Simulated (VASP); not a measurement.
# B9W in VASP: a series of runs, part 2 of 3

VASP 6.6.1. The steps go on from the part before.

## 3. Single point, PBE

Input file INCAR:

```
PREC = Accurate
ENCUT = 420
EDIFF = 1E-6
ISMEAR = -1
SIGMA = 0.2232
LREAL = F
LASPH = T
NELM = 120
ALGO = Normal
ISIF = 2
LWAVE = F
LCHARG = T
GGA = PE
LELF = T
LVHAR = T
NBANDS = 57
ISYM = 0
GGA_COMPAT = F
```

Input file KPOINTS:

```
Automatic mesh
0
Gamma
  1 1 1
  0.25 0.25 0.25
```

Input file POSCAR:

```
B9W
1.0
    5.2893000000      0.0549780000     -0.1542150000
    0.0549780000      5.6170210000     -0.0299570000
   -0.1542150000     -0.0299570000      5.3834570000
B W
18 2
Direct
   -0.0424115526      0.5947521554      0.6987897354
    0.5361728441      0.5321149470      0.3446787933
    0.3212468684      0.8024514563      0.1251190683
    0.4216288669      0.6380710285     -0.3137604351
    0.0004402534      0.8917542322      0.5623544825
    0.2310060639      0.5388196840      0.9514548034
    0.8264541264      0.6370085629      0.2765053178
    0.4884868491      0.3520676050      0.6367179841
    0.2507152549      0.2505844498      0.0332122670
    0.6181263418      1.0076825608      0.0891095629
    0.7040542875      0.5863356781      0.8034620858
    0.9589310688      0.3854358666      0.4409142781
    0.2721174249      0.2655762984      0.3918655722
    1.0772496526      0.0343733141      0.1821830799
    0.5711607017      0.8850683370      0.3699872665
    0.2355969217      0.9129182598      0.4092093373
   -0.1823163487      0.1225538237      0.3645229133
    0.9119771364      0.5566731550      0.0406409509
    0.8244839708      0.1893977098      0.7970221705
    0.3495230409      0.0065849838      0.7751467063
```

Potentials or basis: VASP PAW PBE potentials, release 64 (B, W_sv).

On the command line:

```sh
$ cat potpaw_PBE.64/B/POTCAR potpaw_PBE.64/W_sv/POTCAR > POTCAR
$ mpirun -np 1 vasp_std > vasp.out
```

OUTCAR:

```text
PREC = Accurate
   ENCUT = 420
   EDIFF = 1E-6
   ISMEAR = -1
   LREAL = F
   LASPH = T
   NELM = 120
   ISIF = 2
   GGA = PE
   ISYM = 0

 ion  position               nearest neighbor table
   1  0.958  0.595  0.699-  11 1.49  12 1.81   5 1.85  18 1.89   6 1.95  19 2.47
   2  0.536  0.532  0.345-   7 1.72   8 1.91  15 2.00   4 2.05  13 2.10
   3  0.321  0.802  0.125-  16 1.73   6 1.80  14 1.85  15 1.87  10 1.99  20 2.23
   4  0.422  0.638  0.686-  11 1.61   8 1.66   6 1.89   2 2.05  20 2.15
   5  0.000  0.892  0.562-  16 1.54   1 1.85  17 1.90  20 2.22  19 2.30
   6  0.231  0.539  0.951-   9 1.68  18 1.78   3 1.80   4 1.89   1 1.95
   7  0.826  0.637  0.277-  18 1.44   2 1.72  12 1.79  15 2.00
   8  0.488  0.352  0.637-   4 1.66  13 1.77   2 1.91  11 1.94  19 2.13  20 2.24
   9  0.251  0.251  0.033-   6 1.68  14 1.76  13 1.93  20 2.02  19 2.55
  10  0.618  0.008  0.089-  15 1.70  17 1.89   3 1.99  20 2.15  19 2.23
  11  0.704  0.586  0.803-   1 1.49   4 1.61  18 1.64   8 1.94  19 2.31
  12  0.959  0.385  0.441-  17 1.70   7 1.79  13 1.81   1 1.81  19 2.37
  13  0.272  0.266  0.392-   8 1.77  12 1.81   9 1.93  14 1.98  16 2.00   2 2.10  20 2.55
  14  0.077  0.034  0.182-  16 1.59   9 1.76  17 1.79   3 1.85  13 1.98  19 2.55  20 2.69
  15  0.571  0.885  0.370-  10 1.70  16 1.80   3 1.87  17 1.89   2 2.00   7 2.00  20 2.61
  16  0.236  0.913  0.409-   5 1.54  14 1.59   3 1.73  15 1.80  13 2.00  20 2.09
  17  0.818  0.123  0.365-  12 1.70  14 1.79  10 1.89  15 1.89   5 1.90  19 2.35
  18  0.912  0.557  0.041-   7 1.44  11 1.64   6 1.78   1 1.89  19 2.47
  19  0.824  0.189  0.797-   8 2.13  10 2.23   5 2.30  11 2.31  17 2.35  12 2.37   1 2.47  18 2.47
                             9 2.55  14 2.55  20 2.73  20 2.95
  20  0.350  0.007  0.775-   9 2.02  16 2.09  10 2.15   4 2.15   5 2.22   3 2.23   8 2.24  13 2.55
                            15 2.61  14 2.69  19 2.73  19 2.95

IMPORTANT INFORMATION: All symmetrisations will be switched off!
NOSYMM: (Re-)initialisation of all symmetry stuff for point group C_1.

----------------------------------------------------------------------------------------

                                     Primitive cell

  volume of cell :     159.7890

  direct lattice vectors                    reciprocal lattice vectors
     5.289300000  0.054978000 -0.154215000     0.189237643 -0.001823354  0.005410772
     0.054978000  5.617021000 -0.029957000    -0.001823354  0.178053164  0.000938570
    -0.154215000 -0.029957000  5.383457000     0.005410772  0.000938570  0.185914467

  length of vectors
     5.291833268  5.617369929  5.385748691     0.189323762  0.178064973  0.185995555

  position of ions in fractional coordinates (direct lattice)
     0.957588447  0.594752155  0.698789735
     0.536172844  0.532114947  0.344678793
     0.321246868  0.802451456  0.125119068
     0.421628867  0.638071029  0.686239565
     0.000440253  0.891754232  0.562354482
     0.231006064  0.538819684  0.951454803
[... 12 lines left out ...]
     0.824483971  0.189397710  0.797022171
     0.349523041  0.006584984  0.775146706

  ion indices of the primitive-cell ions
   primitive index   ion index
                 1           1
                 2           2
                 3           3
                 4           4
                 5           5
                 6           6
[... 12 lines left out ...]
                19          19
                20          20

----------------------------------------------------------------------------------------

 KPOINTS: Automatic mesh

Automatic generation of k-mesh.
 Grid dimensions read from file:
 generate k-points for:    1    1    1

 Generating k-lattice:

  Cartesian coordinates                     Fractional coordinates (reciprocal lattice)
     0.189237643 -0.001823354  0.005410772     1.000000000  0.000000000 -0.000000000
    -0.001823354  0.178053164  0.000938570     0.000000000  1.000000000  0.000000000
     0.005410772  0.000938570  0.185914467    -0.000000000  0.000000000  1.000000000

  Length of vectors
     0.189323762  0.178064973  0.185995555

  Shift w.r.t. Gamma in fractional coordinates (k-lattice)
     0.250000000  0.250000000  0.250000000

 Subroutine IBZKPT returns following result:
 ===========================================

 Found      1 irreducible k-points:

 Following reciprocal coordinates:
            Coordinates               Weight
  0.250000  0.250000  0.250000      2.000000
   k-points           NKPTS =      1   k-points in BZ     NKDIM =      1   number of bands    NBANDS=     57
   number of dos      NEDOS =    301   number of ions     NIONS =     20
   total plane-waves  NPLWV =  51840
   dimension x,y,z NGX =    36 NGY =   40 NGZ =   36
   dimension x,y,z NGXF=    72 NGYF=   80 NGZF=   72
   ions per type =              18   2
   NGX,Y,Z   is equivalent  to a cutoff of  11.31, 11.84, 11.11 a.u.
   NGXF,Y,Z  is equivalent  to a cutoff of  22.62, 23.68, 22.22 a.u.
 SYSTEM =  unknown system
   PREC   = accura    normal or accurate (medium, high low for compatibility)
   ISTART =      0    job   : 0-new  1-cont  2-samecut
   ICHARG =      2    charge: 1-file 2-atom 10-const
   ISPIN  =      1    spin polarized calculation?
   LNONCOLLINEAR =      F non collinear calculations
   LSORBIT =      F    spin-orbit coupling
   LASPH  =      T    aspherical Exc in radial PAW
   ENCUT  =  420.0 eV  30.87 Ry    5.56 a.u.   8.84  9.39  9.00*2*pi/ulx,y,z
   NELM   =    120;   NELMIN=  2; NELMDL= -5     # of ELM steps
   EDIFF  = 0.1E-05   stopping-criterion for ELM
   LREAL  =      F    real-space projection
   EDIFFG = 0.1E-04   stopping-criterion for IOM
   NSW    =      0    number of steps for IOM
   IBRION =     -1    ionic relax: 0-MD 1-quasi-New 2-CG
   NFREE  =      0    steps in history (QN), initial steepest desc. (CG)
   ISIF   =      2    stress and relaxation
   ISYM   =      0    0-nonsym 1-usesym 2-fastsym
   POTIM  = 0.5000    time-step for ionic-motion
   TEBEG  =    0.0;   TEEND  =   0.0 temperature during run
   PSTRESS=    0.0 pullay stress
   NELECT =      82.0000    total number of electrons
   NUPDOWN=      -1.0000    fix difference up-down
   EMIN   =  10.00;   EMAX   =-10.00  energy-range for DOS
   EFERMI =   0.00;   METHOD = LEGACY
   ISMEAR =    -1;   SIGMA  =   0.22  broadening in eV -4-tet -1-fermi 0-gaus
   EFERMI_NEDOS =   21; number of points for ismear=-14 and -15
   IALGO  =     38    algorithm
   IMIX   =      4    mixing-type and parameters
     AMIX     =   0.40;   BMIX     =  1.00
     AMIX_MAG =   1.60;   BMIX_MAG =  1.00
  volume/ion in A,a.u.               =       7.99        53.92
  Fermi-wavevector in a.u.,A,eV,Ry     =   1.310681  2.476829 23.373257  1.717886
  Thomas-Fermi vector in A             =   2.441195
   LORBIT       =      0    0 simple, 1 ext, 2 COOP (PROOUT), +10 PAW based schemes
   GGA     = PE    functional components
   LHFCALC =     F    Hartree Fock is set to
   AEXX    =    0.0000 exact exchange contribution
   IVDW    =     0    specifies the selected vdW correction
   LEPSILON=     F    determine dielectric tensor
   LRPA    =     F    only Hartree local field effects (RPA)
 non-spin polarized calculation
  energy-cutoff  :      420.00
  volume of cell :      159.79
 maximum number of plane-waves:      3121
 NGX is ok and might be reduce to    36

 number of electron      82.0000003 magnetization

 Free energy of the ion-electron system (eV)
  ---------------------------------------------------
  ext. energy  EPLUGINS =         0.00000000
  ---------------------------------------------------
  free energy    TOTEN  =      -131.35072562 eV

  energy without entropy =     -130.44908516  energy(sigma->0) =     -130.89990539

 E-fermi :   7.5427     XC(G=0): -12.1846

 val. band max:        7.3865958898   @ k =   0.2500   0.2500   0.2500
 cond. band min:       7.6826676066   @ k =   0.2500   0.2500   0.2500
 fundamental gap:      0.2960717168
 Fermi energy:         7.5427221991

 k-point     1 :       0.2500    0.2500    0.2500
  band No.  band energies     occupation
      1     -66.5084      2.00000
      2     -66.3631      2.00000
      3     -31.0586      2.00000
      4     -30.8682      2.00000
      5     -30.8230      2.00000
      6     -30.7890      2.00000
[... 45 lines left out ...]
     52      11.4891      0.00000
     53      11.8242      0.00000
 [bands above 53 left out]

------------------------ aborting loop because EDIFF is reached ----------------------------------------

  FORCE on cell =-STRESS in cart. coord.  units (eV):
  Direction    XX          YY          ZZ          XY          YZ          ZX
  --------------------------------------------------------------------------------------
  -------------------------------------------------------------------------------------
  Total       18.6537680     13.5955430     10.7311210     -1.5083126      7.1580658     -6.3924661
  in kB      187.0381835    136.3202157    107.5991395    -15.1235963     71.7727178    -64.0961790
  external PRESSURE =     143.6525129 kB  Pullay stress =       0.0000000 kB

 VOLUME and BASIS-vectors are now :
 -----------------------------------------------------------------------------
  energy-cutoff  :      420.00
  volume of cell :      159.79
      direct lattice vectors                 reciprocal lattice vectors
     5.289300000  0.054978000 -0.154215000     0.189237643 -0.001823354  0.005410772
     0.054978000  5.617021000 -0.029957000    -0.001823354  0.178053164  0.000938570
    -0.154215000 -0.029957000  5.383457000     0.005410772  0.000938570  0.185914467

 POSITION                                       TOTAL-FORCE (eV/Angst)
 -----------------------------------------------------------------------------------
      4.98991      3.37245      3.59641         4.269954      0.464952     -1.189357
      2.81208      3.00805      1.75694        -2.095275      0.101411      0.741811
      1.72399      4.52130      0.59999         0.918421      0.300479      0.736952
      2.15937      3.58668      3.61020         0.110621     -0.040766      0.029421
     -0.03537      4.99218      3.00063        -4.157096     -1.035839      0.496189
      1.10475      3.01076      5.07035         0.173225      1.015656     -0.690410
[... 12 lines left out ...]
      4.24844      1.08530      4.15791         2.481861     -0.699826      1.410342
      1.72956      0.03298      4.11887        -0.024923     -1.183868     -1.575162
 -----------------------------------------------------------------------------------
    total drift:                               -0.000017     -0.000184      0.000220

  FREE ENERGIE OF THE ION-ELECTRON SYSTEM (eV)
  ---------------------------------------------------
  free  energy   TOTEN  =      -131.3507256181 eV

  energy  without entropy=     -130.4490851612  energy(sigma->0) =     -130.89990539
```

Run time: 24 s. Hardware: 1 thread of Intel Xeon 8481C, shared host; peak memory 0.21 GiB.

What came out:

```yaml
Free_energy: -131.3507 eV
Pressure: 14.4 GPa
Largest_force: 7.348 eV/Å
```

Forces in eV/Å, atoms in the order of the input:
```
B    4.270  0.465 -1.189
B   -2.095  0.101  0.742
B    0.918  0.300  0.737
B    0.111 -0.041  0.029
B   -4.157 -1.036  0.496
B    0.173  1.016 -0.690
B   -2.859  2.257  6.333
B   -1.107  1.643 -1.598
B   -0.999  2.095  3.021
B    0.404  0.219  1.133
B   -3.568 -1.034  2.213
B    0.546  0.804  0.643
B   -0.463  0.082 -0.629
B    0.023  1.550 -2.980
B    0.595 -1.118  0.723
B    3.488 -0.612 -1.981
B   -0.641 -2.615 -0.457
B    2.905 -2.194 -6.382
W    2.482 -0.700  1.410
W   -0.025 -1.184 -1.575
```

Stress tensor (GPa, compression positive):
```
18.70 -1.51 -6.41
-1.51 13.63  7.18
-6.41  7.18 10.76
```

Caveat: the k points lie up to 1.19 Å⁻¹ apart, too coarse for converged energies, forces and pressures; the atoms stand as in a frame of molecular dynamics; spin-orbit coupling is left out, which moves the levels of the heavy elements.

(Continued in part 3 of 3.)
